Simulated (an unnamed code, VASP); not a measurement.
## One calculation of CrN2, two programs

```
Cr N
1.0
    -1.37810    1.37810    3.38066
     1.37810   -1.37810    3.38066
     1.37810    1.37810   -3.38066
Cr N
1 2
Direct
  0.00000 0.00000 0.00000
  0.66500 0.66500 0.00000
  0.33500 0.33500 0.00000
```

Alike in both runs: task relaxation of cell and atoms; functional PBE; k mesh 8 × 8 × 8; occupations gaussian, width 0.1 eV; no spin polarisation.

|  | VASP | unnamed code |
| --- | --- | --- |
| version | VASP 6.6.1 | unnamed code |
| potentials or method | VASP PAW PBE potentials, release 64 (Cr_pv, N), cutoff 600 eV | scalar-relativistic, plane waves, PAW |
| valence electrons in the cell | 22 | 24 |

```tsv
	VASP	unnamed code	unnamed code less VASP
gap on the k mesh at the Fermi level, each at its own relaxed structure (eV)	none	none	-
relaxed volume (Å³/atom)	10.27	11.59	+1.324
relaxed cell length with the largest relative difference (Å)	4.683	5.202	+0.5194
```

A gap of «none» marks a metal or a gap that the smearing closes. One of these differences is far larger than is usual between the two programs; its cause wasn't traced. VASP's potentials hold 22 valence electrons a cell and the unnamed code's 24, so a difference there can come from the potentials and not from the codes.

The k mesh is coarse, so the values compare programs but aren't converged. Noted on VASP's run: the volume moved by over 15 %.

Cost of the runs:

- unnamed code: 48 s of wall time on 1 thread of an Arm Neoverse V2, started by `dft run input.yaml --threads 1 --pin off --max-ram 2560MiB --backend cpu --events-out ev --progress --plain --runs-dir out`.

Each time is that of a single run on a shared host, so it is rough. The unnamed code's time covers its whole relaxation, of 25 steps. The unnamed code was a development build. These times show the scale of the cost.
